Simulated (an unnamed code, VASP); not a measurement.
# ScSi2 in VASP and in the unnamed code

```
Sc Si
1.0
     4.01828    0.00000    0.00000
    -2.00914    3.47993    0.00000
     0.00000    0.00000    3.63125
Sc Si
1 2
Cartesian
  0.0000 0.0000 0.0000
  0.0000 2.3200 1.8156
  2.0091 1.1600 1.8156
```

Alike in both runs: functional PBE; k mesh 6 × 6 × 4; occupations gaussian, width 0.1 eV; no spin polarisation.

The unnamed code relaxed the structure, and its values are those at the end. VASP's run is a single point on that final structure, the one shown.

|  | VASP | unnamed code |
| --- | --- | --- |
| version | VASP 6.6.1 | unnamed code |
| potentials or method | VASP PAW PBE potentials, release 64 (Sc_sv, Si) | scalar-relativistic, plane waves, PAW |
| plane-wave cutoff (eV) | 500 | 420 |
| valence electrons in the cell | 19 | 19 |

```csv
,VASP,unnamed code,unnamed code less VASP
gap on the k mesh at the Fermi level (eV),none,none,-
pressure (GPa),0.1,0.1,-0.03
```

A gap of «none» marks a metal or a gap that the smearing closes.

The k mesh is coarse, so the values compare programs but aren't converged.

How long it took:

|  | VASP | unnamed code |
| --- | --- | --- |
| wall time | not given | 10 s |
| run on | 1 core | 1 thread |
| processor | Intel Xeon 8259CL | Arm Neoverse V1 |
| launch command | `mpirun -np 1 vasp_std > vasp.out` | `dft run input.yaml --threads 1 --pin off --max-ram 2560MiB --backend cpu --events-out ev --progress --plain --runs-dir out` |

Each run was timed once on a host shared with other jobs, which can slow it. The unnamed code's time covers its whole relaxation, of 8 steps. The unnamed code was a development build.
